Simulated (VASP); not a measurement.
# CaHI (P1) in VASP: single point with r2SCAN

Aim: the single point of CaHI with r2SCAN.

All numbers are computed with VASP 6.6.1; they aren't measurements. Logs are shortened: lines on timing, memory, paths and dates and some standing lists are left out, and cuts for length are marked.

## (1) The cell of the first run

The typed cell holds 6 atoms: a = 4.129 Å, b = 4.213 Å, c = 9.139 Å, α = 90.33°, β = 89.68°, γ = 90.42°.

## (2) Single point, r2SCAN

POSCAR reads:

```
CaHI
1.0
    4.1286240000     -0.0151730000      0.0116750000
   -0.0151730000      4.2131510000     -0.0119660000
    0.0256420000     -0.0262810000      9.1386930000
Ca H I
2 2 2
Direct
    0.9946820000      0.5043690000      0.1543700000
    0.9936530000      0.9952620000      0.9997210000
    0.5094160000      0.9920160000      0.8346340000
    0.4995740000      0.5023910000      0.9959020000
    0.0002300000      0.4991950000      0.6795120000
    0.5118070000      0.9967100000      0.3232530000
```

INCAR.step1 reads:

```
SYSTEM = CaHI
PREC = Accurate ; ENCUT = 440
ISMEAR = -1 ; SIGMA = 0.1045
LREAL = .False. ; LASPH = .True.
NELM = 120 ; NBANDS = 27
GGA = PE ; ALGO = Normal
EDIFF = 1E-5 ; LWAVE = .True.
LCHARG = .False. ; GGA_COMPAT = .False.
```

INCAR.step2 reads:

```
SYSTEM = CaHI
PREC = Accurate ; ENCUT = 440
EDIFF = 1E-6 ; ISMEAR = -1
SIGMA = 0.1045 ; LREAL = .False.
LASPH = .True. ; NELM = 120
ALGO = Normal ; ISIF = 2
LWAVE = .False. ; LCHARG = .False.
METAGGA = R2SCAN ; LMIXTAU = .True.
NBANDS = 27 ; ISTART = 1
GGA_COMPAT = .False.
```

KPOINTS reads:

```
Automatic mesh
0
Gamma
  4 4 2
  0 0 0
```

Potentials or basis: VASP PAW PBE potentials, release 64 (Ca_sv, H, I).

The run is started by

```bash
cat potpaw_PBE.64/Ca_sv/POTCAR potpaw_PBE.64/H/POTCAR potpaw_PBE.64/I/POTCAR > POTCAR
cp INCAR.step1 INCAR
mpirun -np 1 vasp_std > vasp.out
cp INCAR.step2 INCAR
mpirun -np 1 vasp_std > vasp.out
```

OUTCAR:

```text
SYSTEM = CaHI
   PREC = Accurate
   ENCUT = 440
   EDIFF = 1E-6
   ISMEAR = -1
   LREAL = .False.
   LASPH = .True.
   NELM = 120
   ISIF = 2
   METAGGA = R2SCAN
   ISTART = 1

 ion  position               nearest neighbor table
   1  0.995  0.504  0.154-   2 2.51   2 2.56   6 3.26   6 3.30   6 3.34
   2  0.994  0.995  1.000-   1 2.51   1 2.56
   3  0.509  0.992  0.835-
   4  0.500  0.502  0.996-
   5  0.000  0.499  0.680-
   6  0.512  0.997  0.323-   1 3.26   1 3.30   1 3.34

  LATTYP: Found a triclinic cell.
 ALAT       =     4.2131953140
 B/A-ratio  =     1.3949915198
 C/A-ratio  =     2.1690821531
 COS(alpha) =     0.0001398071
 COS(beta)  =     0.0057259472
 COS(gamma) =     0.7117332494

  Lattice vectors:

 A1 = (  -0.0151730000,   4.2131510000,  -0.0119660000)
 A2 = (   4.1134510000,   4.1979780000,  -0.0002910000)
 A3 = (  -0.0256420000,   0.0262810000,  -9.1386930000)

Analysis of symmetry for initial positions (statically):
=====================================================================
 Subroutine PRICEL returns:
 Original cell was already a primitive cell.

 Routine SETGRP: Setting up the symmetry group for a
 triclinic supercell.

 Subroutine GETGRP returns: Found  1 space group operations
 (whereof  1 operations were pure point group operations)
 out of a pool of  2 trial point group operations.

The static configuration has the point symmetry C_1 .

Analysis of symmetry for dynamics (positions and initial velocities):
=====================================================================
 Subroutine PRICEL returns:
 Original cell was already a primitive cell.

 Routine SETGRP: Setting up the symmetry group for a
 triclinic supercell.

 Subroutine GETGRP returns: Found  1 space group operations
 (whereof  1 operations were pure point group operations)
 out of a pool of  2 trial point group operations.

The dynamic configuration has the point symmetry C_1 .

 Subroutine INISYM returns: Found  1 space group operations
 (whereof  1 operations are pure point group operations),
 and found     1 'primitive' translations

----------------------------------------------------------------------------------------

                                     Primitive cell

  volume of cell :     158.9585

  direct lattice vectors                    reciprocal lattice vectors
     4.128624000 -0.015173000  0.011675000     0.242216562  0.000870382 -0.000677126
    -0.015173000  4.213151000 -0.011966000     0.000870382  0.237357110  0.000680148
     0.025642000 -0.026281000  9.138693000    -0.000308300  0.000309678  0.109426594

  length of vectors
     4.128668388  4.213195314  9.138766763     0.242219072  0.237359680  0.109427466

  position of ions in fractional coordinates (direct lattice)
     0.994682000  0.504369000  0.154370000
     0.993653000  0.995262000  0.999721000
     0.509416000  0.992016000  0.834634000
     0.499574000  0.502391000  0.995902000
     0.000230000  0.499195000  0.679512000
     0.511807000  0.996710000  0.323253000

  ion indices of the primitive-cell ions
   primitive index   ion index
                 1           1
                 2           2
                 3           3
                 4           4
                 5           5
                 6           6

----------------------------------------------------------------------------------------

 KPOINTS: Automatic mesh

Automatic generation of k-mesh.
 Grid dimensions read from file:
 generate k-points for:    4    4    2

 Generating k-lattice:

  Cartesian coordinates                     Fractional coordinates (reciprocal lattice)
     0.060554141  0.000217595 -0.000169281     0.250000000 -0.000000000  0.000000000
     0.000217595  0.059339277  0.000170037    -0.000000000  0.250000000 -0.000000000
    -0.000154150  0.000154839  0.054713297     0.000000000  0.000000000  0.500000000

  Length of vectors
     0.060554768  0.059339920  0.054713733

  Shift w.r.t. Gamma in fractional coordinates (k-lattice)
     0.000000000  0.000000000  0.000000000

 Subroutine IBZKPT returns following result:
 ===========================================

 Found     20 irreducible k-points:

 Following reciprocal coordinates:
            Coordinates               Weight
  0.000000  0.000000  0.000000      1.000000
  0.250000 -0.000000 -0.000000      2.000000
  0.500000 -0.000000 -0.000000      1.000000
  0.000000  0.250000  0.000000      2.000000
  0.250000  0.250000  0.000000      2.000000
  0.500000  0.250000  0.000000      2.000000
[... 12 lines left out ...]
  0.250000  0.500000  0.500000      2.000000
  0.500000  0.500000  0.500000      1.000000
   k-points           NKPTS =     20   k-points in BZ     NKDIM =     20   number of bands    NBANDS=     27
   number of dos      NEDOS =    301   number of ions     NIONS =      6
   total plane-waves  NPLWV =  53760
   dimension x,y,z NGX =    28 NGY =   30 NGZ =   64
   dimension x,y,z NGXF=    56 NGYF=   60 NGZF=  128
   ions per type =               2   2   2
   NGX,Y,Z   is equivalent  to a cutoff of  11.27, 11.84, 11.64 a.u.
   NGXF,Y,Z  is equivalent  to a cutoff of  22.55, 23.68, 23.28 a.u.
 SYSTEM =  CaHI
   PREC   = accura    normal or accurate (medium, high low for compatibility)
   ISTART =      1    job   : 0-new  1-cont  2-samecut
   ICHARG =      0    charge: 1-file 2-atom 10-const
   ISPIN  =      1    spin polarized calculation?
   LNONCOLLINEAR =      F non collinear calculations
   LSORBIT =      F    spin-orbit coupling
   LASPH  =      T    aspherical Exc in radial PAW
   ENCUT  =  440.0 eV  32.34 Ry    5.69 a.u.   7.06  7.21 15.63*2*pi/ulx,y,z
   NELM   =    120;   NELMIN=  2; NELMDL=  0     # of ELM steps
   EDIFF  = 0.1E-05   stopping-criterion for ELM
   LREAL  =      F    real-space projection
   EDIFFG = 0.1E-04   stopping-criterion for IOM
   NSW    =      0    number of steps for IOM
   IBRION =     -1    ionic relax: 0-MD 1-quasi-New 2-CG
   NFREE  =      0    steps in history (QN), initial steepest desc. (CG)
   ISIF   =      2    stress and relaxation
   ISYM   =      2    0-nonsym 1-usesym 2-fastsym
   POTIM  = 0.5000    time-step for ionic-motion
   TEBEG  =    0.0;   TEEND  =   0.0 temperature during run
   PSTRESS=    0.0 pullay stress
   NELECT =      36.0000    total number of electrons
   NUPDOWN=      -1.0000    fix difference up-down
   EMIN   =  10.00;   EMAX   =-10.00  energy-range for DOS
   EFERMI =   0.00;   METHOD = LEGACY
   ISMEAR =    -1;   SIGMA  =   0.10  broadening in eV -4-tet -1-fermi 0-gaus
   EFERMI_NEDOS =   21; number of points for ismear=-14 and -15
   IALGO  =     38    algorithm
   IMIX   =      4    mixing-type and parameters
     AMIX     =   0.40;   BMIX     =  1.00
     AMIX_MAG =   1.60;   BMIX_MAG =  1.00
  volume/ion in A,a.u.               =      26.49       178.78
  Fermi-wavevector in a.u.,A,eV,Ry     =   0.997886  1.885732 13.548371  0.995777
  Thomas-Fermi vector in A             =   2.130073
   LORBIT       =      0    0 simple, 1 ext, 2 COOP (PROOUT), +10 PAW based schemes
   METAGGA = R2SCAN    functional components
   LHFCALC =     F    Hartree Fock is set to
   AEXX    =    0.0000 exact exchange contribution
   IVDW    =     0    specifies the selected vdW correction
   LEPSILON=     F    determine dielectric tensor
   LRPA    =     F    only Hartree local field effects (RPA)
 non-spin polarized calculation
  energy-cutoff  :      440.00
  volume of cell :      158.96
 maximum number of plane-waves:      3356
   NGX = 15   NGY = 15   NGZ = 31

 number of electron      35.9999998 magnetization

 Free energy of the ion-electron system (eV)
  ---------------------------------------------------
  ext. energy  EPLUGINS =         0.00000000
  ---------------------------------------------------
  free energy    TOTEN  =       -69.50153583 eV

  energy without entropy =      -69.36637865  energy(sigma->0) =      -69.43395724

 E-fermi :   2.8837     XC(G=0):  -8.6020

 val. band max:        2.8259680752   @ k =   0.5000  -0.0000  -0.0000
 cond. band min:       2.9142744902   @ k =   0.0000   0.0000   0.0000
 fundamental gap:      0.0883064150
 Fermi energy:         2.8836727165

 k-point     1 :       0.0000    0.0000    0.0000
  band No.  band energies     occupation
      1     -42.0584      2.00000
      2     -41.1613      2.00000
      3     -23.0186      2.00000
      4     -22.2035      2.00000
      5     -21.9681      2.00000
      6     -21.3191      2.00000
[... 19 lines left out ...]
     26       6.4681      0.00000
     27       7.1906      0.00000

 k-point     2 :       0.2500   -0.0000   -0.0000
  band No.  band energies     occupation
      1     -42.0572      2.00000
      2     -41.1604      2.00000
      3     -23.0160      2.00000
      4     -22.2002      2.00000
      5     -21.9965      2.00000
      6     -21.3156      2.00000
[... 19 lines left out ...]
     26       6.8562      0.00000
     27       6.9880      0.00000

 k-point     3 :       0.5000   -0.0000   -0.0000
  band No.  band energies     occupation
      1     -42.0559      2.00000
      2     -41.1595      2.00000
      3     -23.0133      2.00000
      4     -22.1969      2.00000
      5     -22.0247      2.00000
      6     -21.3122      2.00000
[... 19 lines left out ...]
     26       6.5171      0.00000
     27       7.3349      0.00000

 k-point     4 :       0.0000    0.2500    0.0000
  band No.  band energies     occupation
      1     -42.0129      2.00000
      2     -41.2117      2.00000
      3     -22.9651      2.00000
      4     -22.3679      2.00000
      5     -21.9428      2.00000
      6     -21.2573      2.00000
[... 19 lines left out ...]
     26       6.4412      0.00000
     27       6.7599      0.00000
[... 396 lines left out ...]
      4     -22.6409      2.00000
      5     -21.9157      2.00000
      6     -21.1553      2.00000
[... 19 lines left out ...]
     26       6.5701      0.00000
     27       7.1577      0.00000

 k-point    19 :       0.2500    0.5000    0.5000
  band No.  band energies     occupation
      1     -41.9598      2.00000
      2     -41.2676      2.00000
      3     -22.8006      2.00000
      4     -22.6370      2.00000
      5     -21.9392      2.00000
      6     -21.1762      2.00000
[... 19 lines left out ...]
     26       6.0522      0.00000
     27       7.3391      0.00000

 k-point    20 :       0.5000    0.5000    0.5000
  band No.  band energies     occupation
      1     -41.9587      2.00000
      2     -41.2666      2.00000
      3     -22.7957      2.00000
      4     -22.6331      2.00000
      5     -21.9626      2.00000
      6     -21.1970      2.00000
[... 19 lines left out ...]
     26       6.6705      0.00000
     27       7.2126      0.00000

------------------------ aborting loop because EDIFF is reached ----------------------------------------

  FORCE on cell =-STRESS in cart. coord.  units (eV):
  Direction    XX          YY          ZZ          XY          YZ          ZX
  --------------------------------------------------------------------------------------
  -------------------------------------------------------------------------------------
  Total       -8.5585039      7.1651846     -4.0391711     -0.0801654     -0.2135942      0.0599899
  in kB      -86.2630293     72.2194602    -40.7116871     -0.8080044     -2.1528627      0.6046509
  external PRESSURE =     -18.2517521 kB  Pullay stress =       0.0000000 kB

 VOLUME and BASIS-vectors are now :
 -----------------------------------------------------------------------------
  energy-cutoff  :      440.00
  volume of cell :      158.96
      direct lattice vectors                 reciprocal lattice vectors
     4.128624000 -0.015173000  0.011675000     0.242216562  0.000870382 -0.000677126
    -0.015173000  4.213151000 -0.011966000     0.000870382  0.237357110  0.000680148
     0.025642000 -0.026281000  9.138693000    -0.000308300  0.000309678  0.109426594

 POSITION                                       TOTAL-FORCE (eV/Angst)
 -----------------------------------------------------------------------------------
      4.10297      2.10583      1.41632         0.124483     -0.239854      3.347917
      4.11295      4.15184      9.13583        -0.113499      0.152994     -5.781842
      2.10954      4.14985      7.62154         0.007942      0.027677      1.214313
      2.08047      2.08290      9.10106         0.014827      0.005690      0.948076
      0.01080      2.08532      6.20388         0.002427     -0.003072      0.829698
      2.10622      4.18303      2.94816        -0.036181      0.056566     -0.558163
 -----------------------------------------------------------------------------------
    total drift:                               -0.001584     -0.000329      0.000350

  FREE ENERGIE OF THE ION-ELECTRON SYSTEM (eV)
  ---------------------------------------------------
  free  energy   TOTEN  =       -69.5015358269 eV

  energy  without entropy=      -69.3663786534  energy(sigma->0) =      -69.43395724
```

Run time: 3.9 min. Hardware: 1 thread of Intel Xeon (Emerald Rapids), shared host; peak memory 0.27 GiB.

What came out:

```
Free energy            : -69.5015 eV
Pressure               : -1.8 GPa
Largest force          : 5.785 eV/Å
Band gap on the k mesh : zero (bands 18 and 19 overlap by 0.02 eV)
```

Forces on the atoms (eV/Å):
```
Ca   0.124 -0.240  3.348
Ca  -0.113  0.153 -5.782
H    0.008  0.028  1.214
H    0.015  0.006  0.948
I    0.002 -0.003  0.830
I   -0.036  0.057 -0.558
```

Stress tensor (GPa, compression positive):
```
-8.63 -0.08  0.06
-0.08  7.22 -0.22
 0.06 -0.22 -4.07
```

Caveat: the k points lie up to 0.38 Å⁻¹ apart; semilocal functionals underestimate gaps, and a narrow one can read as zero; the PAW data sets were made with another functional, which shifts forces and pressure a little; spin-orbit coupling is left out, which moves the levels of the heavy elements.

The gap in the log of VASP goes by the Fermi energy; the results here count the filled bands.